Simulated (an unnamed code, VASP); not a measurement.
Two plane-wave programs on HfHO2

File INCAR:

```
SYSTEM = HfHO2
  PREC = Accurate
  ENCUT = 520
  EDIFF = 1E-6
  ISMEAR = 0
  SIGMA = 0.05
  LREAL = .FALSE.
  LASPH = .TRUE.
  NELM = 200
  ALGO = Normal
  ISIF = 2
  LWAVE = .FALSE.
  LCHARG = .TRUE.
  ISPIN = 2
  MAGMOM = 0 0 0 1
  LORBIT = 11
  LMAXMIX = 4
  LDIPOL = .TRUE.
  IDIPOL = 3
  DIPOL = 0.5 0.5 0.313
  GGA = PE
  IVDW = 12
  LELF = .TRUE.
  LVHAR = .TRUE.
  LVACPOTAV = .TRUE.
  NBANDS = 24
  GGA_COMPAT = .FALSE.
  NELMDL = -8
```

File KPOINTS:

```
regular mesh
0
G
  9 9 1
  0 0 0
```

The input POSCAR:

```
HfHO2
1.0
    3.2429183338      0.0000000000      0.0000000000
   -1.6214591669      2.8084496594      0.0000000000
    0.0000000000      0.0000000000     18.9470812416
Hf O H
1 2 1
Direct
    0.0000000000      0.0000000000      0.2624964002
    0.3333333333      0.6666666667      0.3138784896
    0.6666666667      0.3333333333      0.2111143109
    0.4444444444      0.5555555556      0.4642974361
```

Input for the unnamed code:

```yaml
crystal:
  lattice:
    - [3.2429183338, 0.0, 0.0]
    - [-1.6214591669, 2.8084496594, 0.0]
    - [0.0, 0.0, 18.9470812416]
  atoms:
    - { symbol: Hf, position: [0.0, 0.0, 0.2624964002] }
    - { symbol: O, position: [0.3333333333, 0.6666666667, 0.3138784896] }
    - { symbol: O, position: [0.6666666667, 0.3333333333, 0.2111143109] }
    - { symbol: H, position: [0.4444444444, 0.5555555556, 0.4642974361], spin: 1.0 }
basis:
  ecutwfc: 420
kpoints:
  mp_grid: { grid: [9, 9, 1] }
hamiltonian:
  xc: pbe
  pseudopotentials: { kind: paw, paw: { folder: soft_1 } }
  dispersion: d3bj
scf:
  occupations: { method: gaussian, width: 0.05 }
output:
  forces: true
  eigenvalues: true
  populations: true
magnetization:
  spin_polarized: true
efield:
  axis: 3
  dipole_correction: true
  ramp_width: 0.04
```

Alike in both runs: task single point; functional PBE; dispersion D3(BJ); k mesh 9 × 9 × 1; occupations gaussian, width 0.05 eV; collinear spin.

```csv
,VASP,unnamed code
version,VASP 6.6.1,unnamed code
potentials or method,"VASP PAW PBE potentials, release 64 (Hf_pv, O, H)","scalar-relativistic, plane waves, PAW"
plane-wave cutoff (eV),520,420
valence electrons in the cell,23,39
```

```csv
,VASP,unnamed code,unnamed code less VASP
gap on the k mesh at the Fermi level (eV),3.74,3.78,+0.044
least direct gap on the mesh (eV),3.95,4.01,+0.058
rms of the force components (eV/Å),0.089,0.008,-0.0809
net moment per atom (μB),0.25,0.25,0.000
size of the moment on the site where the two differ most (μB),0.38,0.87,+0.483
```

Site moments also hang on the region over which each program counts them. Atom by atom the forces differ by 0.085 eV/Å (rms over components). VASP's potentials hold 23 valence electrons a cell and the unnamed code's 39, so a difference there can come from the potentials and not from the codes. The unnamed code's warnings: stability check not made.

Spin-orbit coupling is off throughout.

Time and hardware:

|  | unnamed code | VASP |
| --- | --- | --- |
| wall time | 27 s | not given |
| run on | 1 thread | 1 core |
| processor | Arm Neoverse V2 | virtual AMD Turin |
| launch command | `dft run input.yaml --threads 1 --pin off --max-ram 3072MiB --backend cpu --events-out ev --progress --plain --runs-dir out` | `mpirun -np 1 vasp_std > vasp.out` |

Each time is that of a single run on a host shared with other jobs, which can slow it. A time includes anything else that the run computed. The unnamed code was a development build.
